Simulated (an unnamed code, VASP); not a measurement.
# One calculation of PbO, two programs

```xyz
4
Lattice="4.1969 0.0000 0.0000 -2.0984 3.6346 0.0000 0.0000 0.0000 5.6223" Properties=species:S:1:pos:R:3 pbc="T T T"
Pb    0.0000    2.4231   -0.1098
Pb    2.0984    1.2115    2.7013
O     0.0000    2.4231    2.2182
O     2.0984    1.2115    5.0293
```

Alike in both runs: task single point; functional PBE; k mesh 12 × 12 × 4; occupations fermi-dirac, width 0.02 eV; no spin polarisation.

|  | VASP | unnamed code |
| --- | --- | --- |
| version | VASP 6.6.1 | unnamed code |
| potentials or method | VASP PAW PBE potentials, release 64 (Pb_d, O) | plane waves, PAW |
| plane-wave cutoff (eV) | 520 | 420 |
| valence electrons in the cell | 40 | 40 |

|  | VASP | unnamed code | unnamed code less VASP |
| --- | --- | --- | --- |
| gap on the k mesh at the Fermi level (eV) | 1.88 | 1.87 | -0.004 |
| pressure (GPa) | 2.4 | 2.4 | +0.01 |
| traceless stress, the component that is largest in VASP (GPa) | 0.64 | 0.58 | -0.067 |
| rms of the force components (eV/Å) | 0.063 | 0.054 | -0.0087 |

Atom by atom the forces differ by 0.009 eV/Å (rms over components).

Neither program's run includes spin-orbit coupling.

Time and hardware:

|  | VASP | unnamed code |
| --- | --- | --- |
| wall time | not given | 19 s |
| run on | 1 core | 2 threads |
| processor | Intel Xeon Platinum 8259CL (Skylake/Cascade Lake) | Arm Neoverse N1 |
| launch command | `mpirun -np 1 vasp_std > vasp.out` | `dft run input.yaml --threads 2 --pin off --max-ram 2211MiB --backend cpu --events-out ev --progress --plain --runs-dir out` |

Each run was timed once on a shared host, so it is rough. A run may also have computed things that aren't shown. The unnamed code was a development build. These times show the scale of the cost.
